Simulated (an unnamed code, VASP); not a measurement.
**One calculation of Zn3Se2S, two programs**

The input INCAR:

```
ALGO = Normal
EDIFF = 1E-7
ENCUT = 520
GGA = PE
ISIF = 2
ISMEAR = 0
LASPH = True
LCHARG = False
LREAL = False
LWAVE = False
NBANDS = 66
NELM = 60
PREC = Accurate
SIGMA = 0.1
```

KPOINTS

```
k-points
0
Gamma
  2 2 2
```

POSCAR

```
Zn3Se2S
1.0
    0.0000000000      0.0000000000     -6.5274593000
    0.0000000000      6.8900644000      0.0000000000
    5.9712693000     -3.4450322000      0.0000000000
Zn Se S
6 4 2
Direct
    0.5003540000      0.5121540000      0.6784600000
    0.4834410000      0.1554990000      0.0000000000
    0.5003540000      0.8336940000      0.3215400000
    0.0003540000      0.1663060000      0.6784600000
    0.9834410000      0.8445010000      0.0000000000
    0.0003540000      0.4878460000      0.3215400000
    0.1204950000      0.5034360000      0.6702300000
    0.1204950000      0.8332060000      0.3297700000
    0.6204950000      0.1667940000      0.6702300000
    0.6204950000      0.4965640000      0.3297700000
    0.1198610000      0.1625390000      0.0000000000
    0.6198610000      0.8374610000      0.0000000000
```

Input for the unnamed code:

```yaml
crystal:
  lattice:
    - [0.0, 0.0, -6.5274593]
    - [0.0, 6.8900644, 0.0]
    - [5.9712693, -3.4450322, 0.0]
  atoms:
    - { symbol: Zn, position: [0.500354, 0.512154, 0.67846] }
    - { symbol: Zn, position: [0.483441, 0.155499, 0.0] }
    - { symbol: Zn, position: [0.500354, 0.833694, 0.32154] }
    - { symbol: Zn, position: [0.000354, 0.166306, 0.67846] }
    - { symbol: Zn, position: [0.983441, 0.844501, 0.0] }
    - { symbol: Zn, position: [0.000354, 0.487846, 0.32154] }
    - { symbol: Se, position: [0.120495, 0.503436, 0.67023] }
    - { symbol: Se, position: [0.120495, 0.833206, 0.32977] }
    - { symbol: Se, position: [0.620495, 0.166794, 0.67023] }
    - { symbol: Se, position: [0.620495, 0.496564, 0.32977] }
    - { symbol: S, position: [0.119861, 0.162539, 0.0] }
    - { symbol: S, position: [0.619861, 0.837461, 0.0] }
basis:
  ecutwfc: 420
kpoints:
  mp_grid: { grid: [2, 2, 2] }
hamiltonian:
  xc: pbe
scf:
  occupations: { method: gaussian, width: 0.1 }
  lower_state_search: "off"
output:
  forces: true
  stress: true
  eigenvalues: true
```

Alike in both runs: task single point; functional PBE; k mesh 2 × 2 × 2; occupations gaussian, width 0.1 eV; no spin polarisation.

```csv
,VASP,unnamed code
version,VASP 6.6.1,unnamed code
potentials or method,"VASP PAW PBE potentials, release 64 (Zn, Se, S)","scalar-relativistic, plane waves, PAW"
plane-wave cutoff (eV),520,420
valence electrons in the cell,108,148
```

The unnamed code gave:

| Property | Result |
| --- | --- |
| gap on the k mesh at the Fermi level (eV) | 1.47 |
| least direct gap on the mesh (eV) | 1.47 |
| pressure (GPa) | -0.1 |
| traceless stress, the component that is largest in VASP (GPa) | -0.08 |
| rms of the force components (eV/Å) | 0.004 |

Estimate VASP's values.

gap on the k mesh at the Fermi level (eV): 1.47; least direct gap on the mesh (eV): 1.47; pressure (GPa): 0.1; traceless stress, the component that is largest in VASP (GPa): -0.08; rms of the force components (eV/Å): 0.004.

Atom by atom the forces differ by 0.001 eV/Å (rms over components). VASP's potentials hold 108 valence electrons a cell and the unnamed code's 148, so a difference there can come from the potentials and not from the codes.

The k mesh is coarse, so the values compare programs but aren't converged.

Time and hardware:

|  | unnamed code | VASP |
| --- | --- | --- |
| wall time | 2 s | not given |
| run on | 4 threads | 1 core |
| processor | Arm Neoverse V2 | Intel Xeon Platinum 8259CL (Skylake/Cascade Lake) |
| launch command | `dft run input.yaml --threads 4 --pin off --max-ram 8192MiB --backend cpu --events-out ev --progress --plain --runs-dir out` | `mpirun -np 1 vasp_std > vasp.out` |

Each run was timed once on a shared host, so it is rough. A run may also have computed things that aren't shown. The unnamed code was a development build. These times show the scale of the cost.
